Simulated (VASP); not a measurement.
# AlCu: single point with PBE-based screened hybrid

Crystal: AlCu.

```
Al Cu
1.0
     0.00000    2.77800    2.77800
     2.77800    0.00000    2.77800
     2.77800    2.77800    0.00000
Al Cu
1 1
Direct
  0.75000 0.75000 0.75000
  0.00000 0.00000 0.00000
```

```
Program                            : VASP 6.6.1
Task                               : single point
Functional                         : PBE-based screened hybrid
Potentials or basis                : VASP PAW PBE potentials, release 64 (Al, Cu)
Cutoff                             : 520 eV
k mesh                             : 5 × 5 × 5
Occupations                        : fermi-dirac, width 0.05 eV
Spin                               : no spin polarisation
Dipole correction                  : no
Grid for exact exchange (PRECFOCK) : Normal
Share of exact exchange            : 0.25
Further INCAR settings             : ALGO = Normal; EDIFF = 1e-06; NBANDS = 14
Screening parameter                : 0.3 1/Å
```

```yaml
Pressure: -0.1 GPa
Band_gap_on_the_k_mesh: zero (band 7 reaches 9.57 eV, above the bottom of band 8 at 3.05 eV)
```

Levels at points of the mesh, in eV from the Fermi level:
| k point | band 5 | band 6 | band 7 | band 8 | band 9 | band 10 |
| --- | --- | --- | --- | --- | --- | --- |
| (0.00, 0.00, 0.00) | -4.11 | -4.11 | 6.24 | 6.24 | 6.24 | 7.25 |

It took 25 min on 1 thread of AMD EPYC 7R43 64-Core Processor (Zen 3) (shared host), peak memory 0.23 GiB.

Caveat: the k points lie up to 0.39 Å⁻¹ apart; the PAW data sets were made with another functional, which shifts forces and pressure a little.
